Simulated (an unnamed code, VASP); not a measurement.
Two plane-wave programs on Si2W

```
Si W
1.0
    -1.61465    1.61465    3.93361
     1.61465   -1.61465    3.93361
     1.61465    1.61465   -3.93361
Si W
2 1
Cartesian
  0.0000 0.0000 2.4655
  0.0000 0.0000 5.4018
  0.0000 0.0000 0.0000
```

Alike in both runs: task single point; functional PBE; k mesh 18 × 18 × 18; occupations gaussian, width 0.15 eV; no spin polarisation.

```csv
,VASP,unnamed code
version,VASP 6.6.1,unnamed code
potentials or method,"VASP PAW PBE potentials, release 64 (Si, W_sv)","scalar-relativistic, plane waves, PAW"
plane-wave cutoff (eV),520,420
valence electrons in the cell,22,22
```

|  | VASP | unnamed code | unnamed code less VASP |
| --- | --- | --- | --- |
| gap on the k mesh at the Fermi level (eV) | none | none | - |
| pressure (GPa) | 2.0 | 2.0 | -0.01 |
| traceless stress, the component that is largest in VASP (GPa) | 4.95 | 4.96 | +0.001 |
| rms of the force components (eV/Å) | 1.371 | 1.373 | +0.0022 |

Atom by atom the forces differ by 0.002 eV/Å (rms over components). A gap of «none» marks a metal or a gap that the smearing closes.

Neither program's run includes spin-orbit coupling.

Time and hardware:

|  | VASP | unnamed code |
| --- | --- | --- |
| wall time | not given | 15 s |
| run on | 1 core | 2 threads |
| processor | Intel Xeon 6975P-C (Granite Rapids) | Arm Neoverse N1 |
| launch command | `mpirun -np 1 vasp_std > vasp.out` | `dft run input.yaml --threads 2 --pin off --max-ram 4096MiB --backend cpu --events-out ev --progress --plain --runs-dir out` |

Each run was timed once on a host shared with other jobs, which can slow it. A run may also have computed things that aren't shown. The unnamed code was a development build.
